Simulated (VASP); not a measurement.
Set up this calculation in VASP 6.6.1, as the native input.

```
Task                   : single point
Functional             : PBE
Dispersion             : D3(BJ)
Potentials or basis    : VASP PAW PBE potentials, release 64 (Mo_sv, Se)
Cutoff                 : 500 eV
k mesh                 : 12 × 12 × 1
Occupations            : gaussian, width 0.02 eV
Spin                   : no spin polarisation
Dipole correction      : no
Further INCAR settings : ALGO = Normal; EDIFF = 1e-06; NBANDS = 64
```

The structure of MoSe2 lies in POSCAR:

```
MoSe2
1.0
    3.2771409629      0.0000000000      0.0000000000
   -1.6385704815      2.8380873257      0.0000000000
    0.0000000000      0.0000000000     25.4719665710
Mo Se
4 8
Direct
    0.6666666667      0.3333333333      0.8749442279
    0.6666666667      0.3333333333      0.3750367765
    0.3333333333      0.6666666667      0.6249632235
    0.3333333333      0.6666666667      0.1250557721
    0.3333333333      0.6666666667      0.9406684367
    0.3333333333      0.6666666667      0.4407580035
    0.6666666667      0.3333333333      0.6906867692
    0.6666666667      0.3333333333      0.1907803088
    0.3333333333      0.6666666667      0.8092196912
    0.3333333333      0.6666666667      0.3093132308
    0.6666666667      0.3333333333      0.5592419965
    0.6666666667      0.3333333333      0.0593315633
```

These files were run (other wordings do the same):

INCAR

```
SYSTEM = MoSe2
ALGO     = Normal         ! electronic algorithm
EDIFF    = 1E-6           ! SCF threshold, eV
ENCUT    = 500            ! plane-wave cutoff, eV
GGA      = PE             ! functional
GGA_COMPAT= .FALSE.      
ISIF     = 2              ! what is computed and relaxed
ISMEAR   = 0              ! smearing method
IVDW     = 12             ! dispersion correction
LASPH    = .TRUE.         ! aspherical terms in the spheres
LCHARG   = .FALSE.        ! write CHGCAR
LREAL    = .FALSE.        ! projectors in reciprocal space
LWAVE    = .FALSE.        ! write WAVECAR
NBANDS   = 64             ! bands
NELM     = 120            ! most SCF steps
PREC     = Accurate       ! precision mode
SIGMA    = 0.02           ! smearing width, eV
```

KPOINTS

```
k-points
0
G
  12 12 1
  0 0 0
```

Potentials or basis: VASP PAW PBE potentials, release 64 (Mo_sv, Se).

Launch:

```sh
$ cat potpaw_PBE.64/Mo_sv/POTCAR potpaw_PBE.64/Se/POTCAR > POTCAR
$ mpirun -np 1 vasp_std > vasp.out
```

It gave:

| Property | Result |
| --- | --- |
| Pressure | 0.3 GPa |
| Largest force | 0.037 eV/Å |
| Band gap on the k mesh | 0.77 eV |
| Dispersion energy per atom | -0.479 eV |

Run time: 7.7 min on 1 thread of Oxide Virtual Turin-like Processor, with other jobs on the host, peak memory 0.4 GiB.
